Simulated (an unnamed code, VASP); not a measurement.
# One calculation of Zn2SeS, two programs

```
CELL_PARAMETERS angstrom
3.84924 0.00000 0.00000
0.00000 5.44365 0.00000
0.00000 0.00000 7.93423
ATOMIC_POSITIONS crystal
Zn 0.00000 0.00934 0.00484
Zn 0.50000 0.50934 0.23774
Zn 0.00000 0.98449 0.48626
Zn 0.50000 0.48449 0.75631
S 0.50000 0.25183 0.00224
S 0.00000 0.75183 0.24034
Se 0.50000 0.25435 0.49175
Se 0.00000 0.75435 0.75083
```

Alike in both runs: functional PBE; k mesh 8 × 6 × 4; occupations gaussian, width 0.03 eV; no spin polarisation.

The unnamed code relaxed the structure, and its values are those at the end. VASP's run is a single point on that final structure, the one shown.

```csv
,VASP,unnamed code
version,VASP 6.6.1,unnamed code
potentials or method,"VASP PAW PBE potentials, release 64 (Zn, S, Se)","scalar-relativistic, plane waves, PAW"
plane-wave cutoff (eV),400,420
valence electrons in the cell,72,92
```

```csv
,VASP,unnamed code,unnamed code less VASP
gap on the k mesh at the Fermi level (eV),1.54,1.53,-0.005
least direct gap on the mesh (eV),1.54,1.53,-0.005
```

VASP's potentials hold 72 valence electrons a cell and the unnamed code's 92, so a difference there can come from the potentials and not from the codes.

How long it took:

- unnamed code: 21 s of wall time on 8 threads of an Intel Xeon 6975P-C (Granite Rapids), started by `dft run input.yaml --threads 8 --pin off --max-ram 22528MiB --backend cpu --events-out ev --progress --plain --runs-dir out`.

Each time is that of a single run on a shared host, so it is rough. The unnamed code's time covers its whole relaxation, of 5 steps. The unnamed code was a development build.
